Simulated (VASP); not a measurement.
## GaSb: single point with PBE+D3(BJ)

GaSb, a slab with vacuum:

```
Ga Sb
1.0
     4.27400    0.00000    0.00000
    -2.13700    3.70139    0.00000
     0.00000    0.00000   28.00000
Ga Sb
1 1
Direct
  0.33333 0.66667 0.50539
  0.66667 0.33333 0.49461
```

- Program: VASP 6.6.1
- Task: single point
- Functional: PBE
- Dispersion: D3(BJ)
- Potentials or basis: VASP PAW PBE potentials, release 64 (Ga_d, Sb)
- Cutoff: 400 eV
- k mesh: 9 × 9 × 1
- Occupations: gaussian, width 0.01 eV
- Spin: no spin polarisation

The largest force is 0.514 eV/Å, the band gap on the k mesh is 0.39 eV (least direct gap 0.99 eV) and the dispersion energy per atom is -0.148 eV.

Forces in eV/Å, atoms in the order of the input:
```
Ga   0.000  0.000  0.514
Sb   0.000  0.000 -0.514
```

Levels at points of the mesh, in eV from the valence-band top:
| k point | band 5 | band 6 | band 7 | band 8 | band 9 | band 10 | band 11 | band 12 | band 13 | band 14 |
| --- | --- | --- | --- | --- | --- | --- | --- | --- | --- | --- |
| (0.00, 0.00, 0.00) | -15.00 | -10.67 | -2.25 | -0.60 | -0.60 | 0.39 | 3.50 | 3.96 | 3.96 | 4.66 |

It took 3.6 min on 1 thread of Intel Xeon 8259CL (shared host), peak memory 0.38 GiB.

Caveat: spin-orbit coupling is left out, which moves the levels of the heavy elements.
